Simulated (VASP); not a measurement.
# Al in VASP: single point with PBE

Aim: the single point of Al with PBE.

Program: VASP 6.6.1. These are calculated values, not measurements. Logs are shortened: lines on timing, memory, paths and dates and some standing lists are left out, and cuts for length are marked.

### 1 The cell of the first run

The cell holds a sublattice, 2 atoms: a = 2.934 Å, b = 2.934 Å, c = 7.203 Å, α = 90.00°, β = 90.00°, γ = 120.00°.

### 2 Single point, PBE

Input file INCAR:

```
SYSTEM = Al
  PREC = Accurate
  ENCUT = 400
  EDIFF = 1E-6
  ISMEAR = 0
  SIGMA = 0.1
  LREAL = .False.
  LASPH = .True.
  NELM = 120
  ALGO = Normal
  ISIF = 2
  LWAVE = .False.
  LCHARG = .False.
  GGA = PE
  NBANDS = 10
  GGA_COMPAT = .False.
```

Input file KPOINTS:

```
Automatic mesh
0
Gamma
  15 15 6
  0 0 0
```

Input file POSCAR:

```
Al
1.0
    2.9340148199      0.0000000000      0.0000000000
   -1.4670074099      2.5409313691      0.0000000000
    0.0000000000      0.0000000000      7.2025377400
Al
2
Direct
    0.3333333300      0.6666666700      0.6563705000
    0.6666666700      0.3333333300      0.3436295000
```

Potentials or basis: VASP PAW PBE potentials, release 64 (Al).

Run with:

```
$ cat potpaw_PBE.64/Al/POTCAR > POTCAR
$ mpirun -np 1 vasp_std > vasp.out
```

OUTCAR:

```text
SYSTEM = Al
   PREC = Accurate
   ENCUT = 400
   EDIFF = 1E-6
   ISMEAR = 0
   LREAL = .False.
   LASPH = .True.
   NELM = 120
   ISIF = 2
   GGA = PE

 ion  position               nearest neighbor table
   1  0.333  0.667  0.656-   2 2.82   2 2.82   2 2.82
   2  0.667  0.333  0.344-   1 2.82   1 2.82   1 2.82

  LATTYP: Found a hexagonal cell.
 ALAT       =     2.9340148199
 C/A-ratio  =     2.4548402725

  Lattice vectors:

 A1 = (   2.9340148199,   0.0000000000,   0.0000000000)
 A2 = (  -1.4670074099,   2.5409313691,   0.0000000000)
 A3 = (   0.0000000000,   0.0000000000,   7.2025377400)

Analysis of symmetry for initial positions (statically):
=====================================================================
 Subroutine PRICEL returns:
 Original cell was already a primitive cell.

 Routine SETGRP: Setting up the symmetry group for a
 hexagonal supercell.

 Subroutine GETGRP returns: Found 12 space group operations
 (whereof 12 operations were pure point group operations)
 out of a pool of 24 trial point group operations.

The static configuration has the point symmetry D_3d.

Analysis of symmetry for dynamics (positions and initial velocities):
=====================================================================
 Subroutine PRICEL returns:
 Original cell was already a primitive cell.

 Routine SETGRP: Setting up the symmetry group for a
 hexagonal supercell.

 Subroutine GETGRP returns: Found 12 space group operations
 (whereof 12 operations were pure point group operations)
 out of a pool of 24 trial point group operations.

The dynamic configuration has the point symmetry D_3d.

 Subroutine INISYM returns: Found 12 space group operations
 (whereof 12 operations are pure point group operations),
 and found     1 'primitive' translations

----------------------------------------------------------------------------------------

                                     Primitive cell

  volume of cell :      53.6959

  direct lattice vectors                    reciprocal lattice vectors
     2.934014820  0.000000000  0.000000000     0.340829908  0.196778239  0.000000000
    -1.467007410  2.540931369  0.000000000     0.000000000  0.393556478  0.000000000
     0.000000000  0.000000000  7.202537740     0.000000000  0.000000000  0.138839953

  length of vectors
     2.934014820  2.934014820  7.202537740     0.393556478  0.393556478  0.138839953

  position of ions in fractional coordinates (direct lattice)
     0.333333330  0.666666670  0.656370500
     0.666666670  0.333333330  0.343629500

  ion indices of the primitive-cell ions
   primitive index   ion index
                 1           1
                 2           2

----------------------------------------------------------------------------------------

 KPOINTS: Automatic mesh

Automatic generation of k-mesh.
 Grid dimensions read from file:
 generate k-points for:   15   15    6

 Generating k-lattice:

  Cartesian coordinates                     Fractional coordinates (reciprocal lattice)
     0.022721994  0.013118549  0.000000000     0.066666667  0.000000000  0.000000000
     0.000000000  0.026237099  0.000000000     0.000000000  0.066666667  0.000000000
     0.000000000  0.000000000  0.023139992     0.000000000  0.000000000  0.166666667

  Length of vectors
     0.026237099  0.026237099  0.023139992

  Shift w.r.t. Gamma in fractional coordinates (k-lattice)
     0.000000000  0.000000000  0.000000000

 Subroutine IBZKPT returns following result:
 ===========================================

 Found    146 irreducible k-points:

 Following reciprocal coordinates:
            Coordinates               Weight
  0.000000  0.000000  0.000000      1.000000
  0.066667  0.000000  0.000000      6.000000
  0.133333  0.000000  0.000000      6.000000
  0.200000 -0.000000  0.000000      6.000000
  0.266667  0.000000  0.000000      6.000000
  0.333333 -0.000000  0.000000      6.000000
[... 16 lines left out ...]
  0.333333  0.200000  0.000000     12.000000
  0.400000  0.200000  0.000000      6.000000
 [... further k-points ...]
   k-points           NKPTS =    146   k-points in BZ     NKDIM =    146   number of bands    NBANDS=     10
   number of dos      NEDOS =    301   number of ions     NIONS =      2
   total plane-waves  NPLWV =  19200
   dimension x,y,z NGX =    20 NGY =   20 NGZ =   48
   dimension x,y,z NGXF=    40 NGYF=   40 NGZF=   96
   ions per type =               2
   NGX,Y,Z   is equivalent  to a cutoff of  11.33, 11.33, 11.08 a.u.
   NGXF,Y,Z  is equivalent  to a cutoff of  22.66, 22.66, 22.16 a.u.
 SYSTEM =  Al
   PREC   = accura    normal or accurate (medium, high low for compatibility)
   ISTART =      0    job   : 0-new  1-cont  2-samecut
   ICHARG =      2    charge: 1-file 2-atom 10-const
   ISPIN  =      1    spin polarized calculation?
   LNONCOLLINEAR =      F non collinear calculations
   LSORBIT =      F    spin-orbit coupling
   LASPH  =      T    aspherical Exc in radial PAW
   ENCUT  =  400.0 eV  29.40 Ry    5.42 a.u.   4.78  4.78 11.75*2*pi/ulx,y,z
   NELM   =    120;   NELMIN=  2; NELMDL= -5     # of ELM steps
   EDIFF  = 0.1E-05   stopping-criterion for ELM
   LREAL  =      F    real-space projection
   EDIFFG = 0.1E-04   stopping-criterion for IOM
   NSW    =      0    number of steps for IOM
   IBRION =     -1    ionic relax: 0-MD 1-quasi-New 2-CG
   NFREE  =      0    steps in history (QN), initial steepest desc. (CG)
   ISIF   =      2    stress and relaxation
   ISYM   =      2    0-nonsym 1-usesym 2-fastsym
   POTIM  = 0.5000    time-step for ionic-motion
   TEBEG  =    0.0;   TEEND  =   0.0 temperature during run
   PSTRESS=    0.0 pullay stress
   NELECT =       6.0000    total number of electrons
   NUPDOWN=      -1.0000    fix difference up-down
   EMIN   =  10.00;   EMAX   =-10.00  energy-range for DOS
   EFERMI =   0.00;   METHOD = LEGACY
   ISMEAR =     0;   SIGMA  =   0.10  broadening in eV -4-tet -1-fermi 0-gaus
   EFERMI_NEDOS =   21; number of points for ismear=-14 and -15
   IALGO  =     38    algorithm
   IMIX   =      4    mixing-type and parameters
     AMIX     =   0.40;   BMIX     =  1.00
     AMIX_MAG =   1.60;   BMIX_MAG =  1.00
  volume/ion in A,a.u.               =      26.85       181.18
  Fermi-wavevector in a.u.,A,eV,Ry     =   0.788518  1.490083  8.459569  0.621761
  Thomas-Fermi vector in A             =   1.893476
   LORBIT       =      0    0 simple, 1 ext, 2 COOP (PROOUT), +10 PAW based schemes
   GGA     = PE    functional components
   LHFCALC =     F    Hartree Fock is set to
   AEXX    =    0.0000 exact exchange contribution
   IVDW    =     0    specifies the selected vdW correction
   LEPSILON=     F    determine dielectric tensor
   LRPA    =     F    only Hartree local field effects (RPA)
 non-spin polarized calculation
 Gauss-broadening in eV      SIGMA  =   0.10
  energy-cutoff  :      400.00
  volume of cell :       53.70
 maximum number of plane-waves:       995
   NGX =  9   NGY =  9   NGZ = 23

 number of electron       6.0000000 magnetization

 Free energy of the ion-electron system (eV)
  ---------------------------------------------------
  ext. energy  EPLUGINS =         0.00000000
  ---------------------------------------------------
  free energy    TOTEN  =        -6.66942433 eV

  energy without entropy =       -6.66273637  energy(sigma->0) =       -6.66608035

 E-fermi :   3.3719     XC(G=0):  -7.9658

 val. band max:        3.3659093784   @ k =   0.0000   0.4667   0.3333
 cond. band min:       3.3732117908   @ k =   0.4667   0.0000   0.3333
 fundamental gap:      0.0073024123
 Fermi energy:         3.3719132691

 k-point     1 :       0.0000    0.0000    0.0000
  band No.  band energies     occupation
      1      -6.2931      2.00000
      2      -2.7940      2.00000
      3       0.8162      2.00000
      4       7.5049      0.00000
      5       8.4685      0.00000
      6      14.0054      0.00000
      7      14.0054      0.00000
      8      14.6815      0.00000
      9      14.6815      0.00000
     10      17.1182      0.00000

 k-point     2 :       0.0667    0.0000    0.0000
  band No.  band energies     occupation
      1      -6.1917      2.00000
      2      -2.6930      2.00000
      3       0.9131      2.00000
      4       7.5879      0.00000
      5       8.5598      0.00000
      6      12.3754      0.00000
      7      13.0661      0.00000
      8      14.6064      0.00000
      9      15.4354      0.00000
     10      15.7902      0.00000

 k-point     3 :       0.1333    0.0000    0.0000
  band No.  band energies     occupation
      1      -5.8881      2.00000
      2      -2.3908      2.00000
      3       1.2038      2.00000
      4       7.8100      0.00000
      5       8.8070      0.00000
      6      10.1635      0.00000
      7      12.0289      0.00000
      8      13.1305      0.00000
      9      13.9575      0.00000
     10      15.0556      0.00000

 k-point     4 :       0.2000   -0.0000    0.0000
  band No.  band energies     occupation
      1      -5.3836      2.00000
      2      -1.8890      2.00000
      3       1.6872      2.00000
      4       7.4688      0.00000
      5       8.5323      0.00000
      6       9.4036      0.00000
      7      11.0238      0.00000
      8      11.1550      0.00000
      9      13.0661      0.00000
     10      14.2166      0.00000
[... 222 lines left out ...]
 k-point    22 :       0.2667    0.2000    0.0000
  band No.  band energies     occupation
      1      -2.5913      2.00000
      2       0.8553      2.00000
      3       3.2616      1.88120
      4       4.3191      0.00000
      5       4.7470      0.00000
      6       6.7101      0.00000
      7       8.0883      0.00000
      8       9.9782      0.00000
      9      11.4533      0.00000
     10      12.1098      0.00000

 k-point    23 :       0.3333    0.2000    0.0000
  band No.  band energies     occupation
      1      -1.4139      2.00000
      2       1.4054      2.00000
      3       2.1619      2.00000
      4       4.2767      0.00000
      5       5.0727      0.00000
      6       5.6013      0.00000
      7       7.7916      0.00000
      8       8.5516      0.00000
      9      11.3814      0.00000
     10      12.8127      0.00000

 k-point    24 :       0.4000    0.2000    0.0000
  band No.  band energies     occupation
      1      -0.1663      2.00000
      2       0.0653      2.00000
      3       3.3331      1.41728
      4       3.3823      0.88313
      5       4.4974      0.00000
      6       6.5079      0.00000
      7       7.3061      0.00000
      8       7.8307      0.00000
      9      11.3169      0.00000
     10      13.9032      0.00000

 [... further k-points ...]
[... 5 lines left out ...]
  --------------------------------------------------------------------------------------
  -------------------------------------------------------------------------------------
  Total       -1.9973188     -1.9973188      0.4339855     -0.0000000     -0.0000000      0.0000000
  in kB      -59.5960113    -59.5960113     12.9492626     -0.0000000     -0.0000000      0.0000000
  external PRESSURE =     -35.4142533 kB  Pullay stress =       0.0000000 kB

 VOLUME and BASIS-vectors are now :
 -----------------------------------------------------------------------------
  energy-cutoff  :      400.00
  volume of cell :       53.70
      direct lattice vectors                 reciprocal lattice vectors
     2.934014820  0.000000000  0.000000000     0.340829908  0.196778239  0.000000000
    -1.467007410  2.540931369  0.000000000     0.000000000  0.393556478  0.000000000
     0.000000000  0.000000000  7.202537740     0.000000000  0.000000000  0.138839953

 POSITION                                       TOTAL-FORCE (eV/Angst)
 -----------------------------------------------------------------------------------
     -0.00000      1.69395      4.72753         0.000000      0.000000      0.326988
      1.46701      0.84698      2.47500        -0.000000     -0.000000     -0.326988
 -----------------------------------------------------------------------------------
    total drift:                               -0.000000     -0.000000     -0.000000

  FREE ENERGIE OF THE ION-ELECTRON SYSTEM (eV)
  ---------------------------------------------------
  free  energy   TOTEN  =        -6.6694243341 eV

  energy  without entropy=       -6.6627363716  energy(sigma->0) =       -6.66608035
```

Run time: 23 s. Hardware: 1 thread of Intel Xeon Platinum 8488C (Sapphire Rapids), shared host; peak memory 0.17 GiB.

Results:

| Property | Result |
| --- | --- |
| Free energy | -6.6694 eV |
| Pressure | -3.5 GPa |
| Largest force | 0.327 eV/Å |
| Band gap on the k mesh | zero (bands 3 and 4 overlap by 1.48 eV) |

Forces in eV/Å, atoms in the order of the input:
```
Al   0.000  0.000  0.327
Al   0.000  0.000 -0.327
```

Stress tensor (GPa, compression positive):
```
-5.96  0.00  0.00
 0.00 -5.96  0.00
 0.00  0.00  1.29
```
